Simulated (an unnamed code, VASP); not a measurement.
**Two plane-wave programs on Sc5Al11N16**

```
CELL_PARAMETERS angstrom
6.55233 0.00463 0.00894
-3.27216 5.64156 -0.00384
0.01396 0.00114 10.13898
ATOMIC_POSITIONS crystal
Al 0.33731 0.16657 0.75552
Al 0.17098 0.83234 0.99346
Al 0.33763 0.67037 0.24588
Al 0.33876 0.67246 0.75393
Al 0.66833 0.32877 0.99361
Al 0.82696 0.16394 0.24971
Al 0.66615 0.33325 0.50469
Al 0.82654 0.16261 0.74930
Al 0.66253 0.83850 0.99729
Al 0.66481 0.83239 0.50031
Al 0.83064 0.66716 0.75312
Sc 0.16037 0.33437 0.99096
Sc 0.34118 0.16603 0.24054
Sc 0.16705 0.33487 0.49717
Sc 0.16851 0.83200 0.50265
Sc 0.83120 0.66465 0.24025
N 0.15495 0.33973 0.20113
N 0.35307 0.17551 0.44591
N 0.16708 0.33384 0.71020
N 0.34366 0.16011 0.94498
N 0.17539 0.82020 0.18263
N 0.35459 0.67845 0.43447
N 0.16562 0.83286 0.70862
N 0.34581 0.68667 0.93904
N 0.68162 0.32391 0.17899
N 0.81126 0.15685 0.44107
N 0.66715 0.33445 0.69584
N 0.81094 0.15458 0.93441
N 0.65752 0.84455 0.18504
N 0.81584 0.65747 0.44858
N 0.66574 0.83244 0.69169
N 0.83080 0.66812 0.94502
```

Alike in both runs: functional PBE; k mesh 4 × 4 × 3; no spin polarisation.

The unnamed code relaxed the structure, and its values are those at the end. VASP's run is a single point on that final structure, the one shown.

```csv
,VASP,unnamed code
version,VASP 6.6.1,unnamed code
potentials or method,"VASP PAW PBE potentials, release 64 (Al, Sc_sv, N)","scalar-relativistic, plane waves, PAW"
plane-wave cutoff (eV),520,420
occupations,"gaussian, width 0.01 eV",fixed
valence electrons in the cell,168,168
```

|  | VASP | unnamed code | unnamed code less VASP |
| --- | --- | --- | --- |
| gap on the k mesh at the Fermi level (eV) | 3.44 | 3.43 | -0.005 |
| least direct gap on the mesh (eV) | 3.44 | 3.43 | -0.005 |
| pressure (GPa) | 0.9 | 0.8 | -0.16 |
| rms of the force components (eV/Å) | 0.026 | 0.000 | -0.0257 |

The unnamed code's warnings: stress scf threshold loose.

Cost of the runs:

|  | unnamed code | VASP |
| --- | --- | --- |
| wall time | 80 s | not given |
| run on | 8 threads | 1 core |
| processor | Intel Xeon 6975P-C (Granite Rapids) | virtual AMD Turin |
| launch command | `dft run input.yaml --threads 8 --pin off --max-ram 20480MiB --backend cpu --events-out ev --progress --plain --runs-dir out` | `mpirun -np 1 vasp_std > vasp.out` |

Each time is that of a single run on a host shared with other jobs, which can slow it. The unnamed code's time covers its whole relaxation, of 5 steps. The unnamed code was a development build.
